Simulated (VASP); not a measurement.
# K (I4/mmm) in VASP: further runs

Runs on K. Level: r2SCAN. Tasks: single point.

Program: VASP 6.6.1. These are calculated values, not measurements. Logs are shortened: lines on timing, memory, paths and dates and some standing lists are left out, and cuts for length are marked.

## 1. The cell of the first run

It takes space group I4/mmm (No. 139, tetragonal). The conventional cell has a = 4.653 Å, b = 4.653 Å, c = 6.987 Å, α = 90.00°, β = 90.00°, γ = 90.00°.

## 2. Single point, r2SCAN (strain -0.030 along x and y, +0.030 along z)

Input file POSCAR:

```
K
1.0
    0.0000000000      3.2901166335      3.4936290025
    3.2901166335      0.0000000000      3.4936290025
    3.2901166335      3.2901166335      0.0000000000
K
1
Direct
    0.0000000000      0.0000000000      0.0000000000
```

Input file INCAR.step1:

```
  PREC = Accurate
  ENCUT = 520
  ISMEAR = 0
  SIGMA = 0.15
  LREAL = False
  LASPH = True
  NELM = 100
  NBANDS = 10
  GGA = PE
  ALGO = Normal
  EDIFF = 1E-4
  LWAVE = True
  LCHARG = False
```

Input file INCAR.step2:

```
  PREC = Accurate
  ENCUT = 520
  EDIFF = 1E-6
  ISMEAR = 0
  SIGMA = 0.15
  LREAL = False
  LASPH = True
  NELM = 100
  ALGO = Normal
  ISIF = 2
  LWAVE = False
  LCHARG = True
  METAGGA = R2SCAN
  LMIXTAU = True
  LELF = True
  LVHAR = True
  NBANDS = 10
  ISTART = 1
```

Input file KPOINTS:

```
Automatic mesh
0
Gamma
  12 12 12
```

Potentials or basis: VASP PAW PBE potentials, release 64 (K_sv).

The run is started by

```
$ cat potpaw_PBE.64/K_sv/POTCAR > POTCAR
$ cp INCAR.step1 INCAR
$ mpirun -np 1 vasp_std > vasp.out
$ cp INCAR.step2 INCAR
$ mpirun -np 1 vasp_std > vasp.out
```

OUTCAR:

```text
PREC = Accurate
   ENCUT = 520
   EDIFF = 1E-6
   ISMEAR = 0
   LREAL = False
   LASPH = True
   NELM = 100
   ISIF = 2
   METAGGA = R2SCAN
   ISTART = 1

 ion  position               nearest neighbor table
   1  0.000  0.000  0.000-

  LATTYP: Found a body centered tetragonal cell.
 ALAT       =     4.6529275649
 C/A-ratio  =     1.5016906899

  Lattice vectors:

 A1 = (  -3.2901166335,   0.0000000000,   3.4936290025)
 A2 = (   3.2901166335,   0.0000000000,   3.4936290025)
 A3 = (   0.0000000000,   3.2901166335,  -3.4936290025)

Analysis of symmetry for initial positions (statically):
=====================================================================
 Subroutine PRICEL returns:
 Original cell was already a primitive cell.

 Routine SETGRP: Setting up the symmetry group for a
 body centered tetragonal supercell.

 Subroutine GETGRP returns: Found 16 space group operations
 (whereof 16 operations were pure point group operations)
 out of a pool of 16 trial point group operations.

The static configuration has the point symmetry D_4h.

Analysis of symmetry for dynamics (positions and initial velocities):
=====================================================================
 Subroutine PRICEL returns:
 Original cell was already a primitive cell.

 Routine SETGRP: Setting up the symmetry group for a
 body centered tetragonal supercell.

 Subroutine GETGRP returns: Found 16 space group operations
 (whereof 16 operations were pure point group operations)
 out of a pool of 16 trial point group operations.

The dynamic configuration has the point symmetry D_4h.

 Subroutine INISYM returns: Found 16 space group operations
 (whereof 16 operations are pure point group operations),
 and found     1 'primitive' translations

----------------------------------------------------------------------------------------

                                     Primitive cell

  volume of cell :      75.6361

  direct lattice vectors                    reciprocal lattice vectors
     0.000000000  3.290116633  3.493629003    -0.151970296  0.151970296  0.143117658
     3.290116633  0.000000000  3.493629003     0.151970296 -0.151970296  0.143117658
     3.290116633  3.290116633  0.000000000     0.151970296  0.151970296 -0.143117658

  length of vectors
     4.798990630  4.798990630  4.652927565     0.258210391  0.258210391  0.258210391
[... 81 lines left out ...]
   EDIFFG = 0.1E-04   stopping-criterion for IOM
   NSW    =      0    number of steps for IOM
   IBRION =     -1    ionic relax: 0-MD 1-quasi-New 2-CG
   NFREE  =      0    steps in history (QN), initial steepest desc. (CG)
   ISIF   =      2    stress and relaxation
   ISYM   =      2    0-nonsym 1-usesym 2-fastsym
   POTIM  = 0.5000    time-step for ionic-motion
   TEBEG  =    0.0;   TEEND  =   0.0 temperature during run
   PSTRESS=    0.0 pullay stress
   NELECT =       9.0000    total number of electrons
   NUPDOWN=      -1.0000    fix difference up-down
   EMIN   =  10.00;   EMAX   =-10.00  energy-range for DOS
   EFERMI =   0.00;   METHOD = LEGACY
   ISMEAR =     0;   SIGMA  =   0.15  broadening in eV -4-tet -1-fermi 0-gaus
   EFERMI_NEDOS =   21; number of points for ismear=-14 and -15
   IALGO  =     38    algorithm
   IMIX   =      4    mixing-type and parameters
     AMIX     =   0.40;   BMIX     =  1.00
     AMIX_MAG =   1.60;   BMIX_MAG =  1.00
  volume/ion in A,a.u.               =      75.64       510.42
  Fermi-wavevector in a.u.,A,eV,Ry     =   0.805216  1.521638  8.821654  0.648373
  Thomas-Fermi vector in A             =   1.913419
   LORBIT       =      0    0 simple, 1 ext, 2 COOP (PROOUT), +10 PAW based schemes
   METAGGA = R2SCAN    functional components
   LHFCALC =     F    Hartree Fock is set to
   AEXX    =    0.0000 exact exchange contribution
   IVDW    =     0    specifies the selected vdW correction
   LEPSILON=     F    determine dielectric tensor
   LRPA    =     F    only Hartree local field effects (RPA)
 non-spin polarized calculation
 Gauss-broadening in eV      SIGMA  =   0.15
  energy-cutoff  :      520.00
  volume of cell :       75.64
 maximum number of plane-waves:      2076
   NGX = 17   NGY = 17   NGZ = 17

 number of electron       9.0000000 magnetization

 Free energy of the ion-electron system (eV)
  ---------------------------------------------------
  ext. energy  EPLUGINS =         0.00000000
  ---------------------------------------------------
  free energy    TOTEN  =        -6.01534898 eV

  energy without entropy =       -6.00751044  energy(sigma->0) =       -6.01142971

 E-fermi :  -0.1312     XC(G=0):  -5.8398

 val. band max:       -0.1314436313   @ k =  -0.4167   0.0000   0.0833
 cond. band min:      -0.0750723877   @ k =  -0.4167   0.0833   0.0000
 fundamental gap:      0.0563712435
 Fermi energy:        -0.1312352952

 k-point     1 :       0.0000    0.0000    0.0000
  band No.  band energies     occupation
      1     -33.7956      2.00000
      2     -16.4692      2.00000
      3     -16.4692      2.00000
      4     -16.4689      2.00000
      5      -2.3929      2.00000
      6       4.3693      0.00000
      7       4.5862      0.00000
      8       4.5863      0.00000
      9       5.5902      0.00000
     10       6.0280      0.00000
[... 287 lines left out ...]
 k-point    24 :      -0.4167    0.1667    0.0000
  band No.  band energies     occupation
      1     -33.7919      2.00000
      2     -16.5264      2.00000
      3     -16.4899      2.00000
      4     -16.4770      2.00000
      5       0.3852      0.00000
      6       0.7530      0.00000
      7       3.1758      0.00000
      8       4.5916      0.00000
      9       5.9562      0.00000
     10       6.3418      0.00000

 [... further k-points ...]

------------------------ aborting loop because EDIFF is reached ----------------------------------------

  FORCE on cell =-STRESS in cart. coord.  units (eV):
  Direction    XX          YY          ZZ          XY          YZ          ZX
  --------------------------------------------------------------------------------------
  -------------------------------------------------------------------------------------
  Total        0.0264318      0.0264318     -0.0078254      0.0000000     -0.0000000      0.0000000
  in kB        0.5598968      0.5598968     -0.1657640      0.0000000     -0.0000000      0.0000000
  external PRESSURE =       0.3180098 kB  Pullay stress =       0.0000000 kB

 VOLUME and BASIS-vectors are now :
 -----------------------------------------------------------------------------
  energy-cutoff  :      520.00
  volume of cell :       75.64
      direct lattice vectors                 reciprocal lattice vectors
     0.000000000  3.290116633  3.493629003    -0.151970296  0.151970296  0.143117658
     3.290116633  0.000000000  3.493629003     0.151970296 -0.151970296  0.143117658
     3.290116633  3.290116633  0.000000000     0.151970296  0.151970296 -0.143117658

 POSITION                                       TOTAL-FORCE (eV/Angst)
 -----------------------------------------------------------------------------------
      0.00000      0.00000      0.00000        -0.000000      0.000000      0.000000
 -----------------------------------------------------------------------------------
    total drift:                               -0.000000     -0.000000     -0.000000

  FREE ENERGIE OF THE ION-ELECTRON SYSTEM (eV)
  ---------------------------------------------------
  free  energy   TOTEN  =        -6.0153489816 eV

  energy  without entropy=       -6.0075104440  energy(sigma->0) =       -6.01142971
```

OUTCAR.step1:

```text
PREC = Accurate
   ENCUT = 520
   ISMEAR = 0
   LREAL = False
   LASPH = True
   NELM = 100
[... 527 lines left out ...]

 POSITION                                       TOTAL-FORCE (eV/Angst)
 -----------------------------------------------------------------------------------
      0.00000      0.00000      0.00000         0.000000      0.000000      0.000000
 -----------------------------------------------------------------------------------
    total drift:                               -0.000000     -0.000000     -0.000000

  FREE ENERGIE OF THE ION-ELECTRON SYSTEM (eV)
  ---------------------------------------------------
  free  energy   TOTEN  =        -1.0515346767 eV

  energy  without entropy=       -1.0431611613  energy(sigma->0) =       -1.04734792
```

OSZICAR.step1:

```text
N       E                     dE             d eps       ncg     rms          rms(c)
DAV:   1     0.459011649423E+02    0.45901E+02   -0.35823E+03  3260   0.682E+02
DAV:   2     0.562101287358E+00   -0.45339E+02   -0.44717E+02  3482   0.189E+02
DAV:   3    -0.100369470104E+01   -0.15658E+01   -0.15610E+01  5116   0.286E+01
DAV:   4    -0.104995636596E+01   -0.46262E-01   -0.45984E-01  4424   0.416E+00
DAV:   5    -0.105092840716E+01   -0.97204E-03   -0.97183E-03  5050   0.459E-01    0.191E+00
DAV:   6    -0.105111377564E+01   -0.18537E-03   -0.13344E-03  5036   0.231E-01    0.118E+00
DAV:   7    -0.105147846832E+01   -0.36469E-03   -0.25594E-03  5102   0.325E-01    0.518E-02
DAV:   8    -0.105153467668E+01   -0.56208E-04   -0.10165E-04  3256   0.119E-01
   1 F= -.10515347E+01 E0= -.10473479E+01  d E =-.837352E-02
```

It took 5.9 min on 1 thread of AMD EPYC 7R13 (Zen 3), shared host; peak memory 0.25 GiB.

Results:

* Free energy: -6.0153 eV
* Pressure: 0.0 GPa
* Band gap on the k mesh: zero (an odd number of electrons rules out a gap without spin polarisation)

Levels at points of the mesh, in eV from the Fermi level:
```tsv
k point	band 1	band 2	band 3	band 4	band 5	band 6	band 7	band 8	band 9	band 10
(0.00, 0.00, 0.00)	-33.66	-16.34	-16.34	-16.34	-2.26	4.50	4.72	4.72	5.72	6.16
(0.50, 0.00, 0.00)	-33.66	-16.40	-16.35	-16.34	0.46	0.48	4.21	4.57	6.68	6.69
(0.50, 0.50, 0.00)	-33.66	-16.39	-16.36	-16.36	0.87	1.10	2.71	5.57	5.57	6.30
(0.50, 0.00, 0.50)	-33.66	-16.40	-16.37	-16.36	1.10	1.55	2.50	5.09	5.18	6.22
```

Caveat: the cell differs from its parent crystal (strain -0.030 along x and y, +0.030 along z); the PAW data sets were made with another functional, which shifts forces and pressure a little.

## 3. Single point, r2SCAN (strain +0.030 along x and y, -0.030 along z)

Input file POSCAR:

```
K
1.0
    0.0000000000      3.4936290025      3.2901166335
    3.4936290025      0.0000000000      3.2901166335
    3.4936290025      3.4936290025      0.0000000000
K
1
Direct
    0.0000000000      0.0000000000      0.0000000000
```

Input file INCAR.step1:

```
SYSTEM = K
PREC = Accurate
ENCUT = 520
ISMEAR = 0
SIGMA = 0.15
LREAL = .False.
LASPH = .True.
NELM = 100
NBANDS = 10
GGA = PE
ALGO = Normal
EDIFF = 1E-4
LWAVE = .True.
LCHARG = .False.
```

Input file INCAR.step2:

```
SYSTEM = K
PREC = Accurate
ENCUT = 520
EDIFF = 1E-6
ISMEAR = 0
SIGMA = 0.15
LREAL = .False.
LASPH = .True.
NELM = 100
ALGO = Normal
ISIF = 2
LWAVE = .False.
LCHARG = .True.
METAGGA = R2SCAN
LMIXTAU = .True.
LELF = .True.
LVHAR = .True.
NBANDS = 10
ISTART = 1
```

Input file KPOINTS:

```
regular mesh
0
Gamma
  12 12 12
  0 0 0
```

Potentials or basis: VASP PAW PBE potentials, release 64 (K_sv).

The run is started by

```
$ cat potpaw_PBE.64/K_sv/POTCAR > POTCAR
$ cp INCAR.step1 INCAR
$ mpirun -np 1 vasp_std > vasp.out
$ cp INCAR.step2 INCAR
$ mpirun -np 1 vasp_std > vasp.out
```

Run time: 7.1 min. Hardware: 1 thread of AMD EPYC 7R13 (Zen 3), shared host; peak memory 0.27 GiB.

It converged, with:

* Free energy: -6.0145 eV
* Pressure: -0.2 GPa
* Band gap on the k mesh: zero (an odd number of electrons rules out a gap without spin polarisation)

Levels at points of the mesh, in eV from the Fermi level:
```tsv
k point	band 2	band 3	band 4	band 5	band 6	band 7	band 8	band 9
(0.00, 0.00, 0.00)	-16.38	-16.38	-16.38	-2.18	4.52	4.52	4.72	5.66
(0.50, 0.00, 0.00)	-16.43	-16.39	-16.39	0.46	0.46	4.16	4.51	6.45
(0.50, 0.50, 0.00)	-16.43	-16.41	-16.41	1.19	1.64	2.43	4.77	4.77
(0.50, 0.00, 0.50)	-16.43	-16.40	-16.40	0.96	1.19	2.65	5.17	5.26
```

Caveat: the cell differs from its parent crystal (strain +0.030 along x and y, -0.030 along z); the PAW data sets were made with another functional, which shifts forces and pressure a little.

The gap in the log of VASP goes by the Fermi energy; the results here count the filled bands.